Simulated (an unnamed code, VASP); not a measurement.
NaCl in VASP and in the unnamed code

```
CELL_PARAMETERS angstrom
3.50219 0.00000 0.00000
0.00000 3.50219 0.00000
0.00000 0.00000 3.50219
ATOMIC_POSITIONS crystal
Na 0.00000 0.00000 0.00000
Cl 0.50000 0.50000 0.50000
```

Alike in both runs: task single point; functional PBE; k mesh 4 × 4 × 4; occupations gaussian, width 0.1 eV; no spin polarisation; Hubbard terms Cl p U = 1.9 eV.

```csv
,VASP,unnamed code
version,VASP 6.6.1,unnamed code
potentials or method,"VASP PAW PBE potentials, release 64 (Na_sv, Cl)","scalar-relativistic, plane waves, PAW"
plane-wave cutoff (eV),1130,420
valence electrons in the cell,16,16
```

VASP gave:

| Item | Value |
| --- | --- |
| gap on the k mesh at the Fermi level (eV) | 4.07 |
| least direct gap on the mesh (eV) | 4.56 |
| pressure (GPa) | -0.2 |

**Question.** Which values does the unnamed code return?

**Answer.** gap on the k mesh at the Fermi level (eV): 4.76; least direct gap on the mesh (eV): 5.25; pressure (GPa): 0.2.

The programs project onto different local orbitals, so the same U acts differently, and such runs can settle in different states.

The k mesh is coarse, so the values compare programs but aren't converged.

Run times:

- unnamed code: 3.5 s of wall time on 1 thread (processor not recorded), started by `dft run input.yaml --threads 1 --pin off --max-ram 1331MiB --backend cpu --events-out ev --progress --plain --runs-dir out`.

Each run was timed once on a host shared with other jobs, which can slow it. A run may also have computed things that aren't shown. The unnamed code was a development build. These times show the scale of the cost.
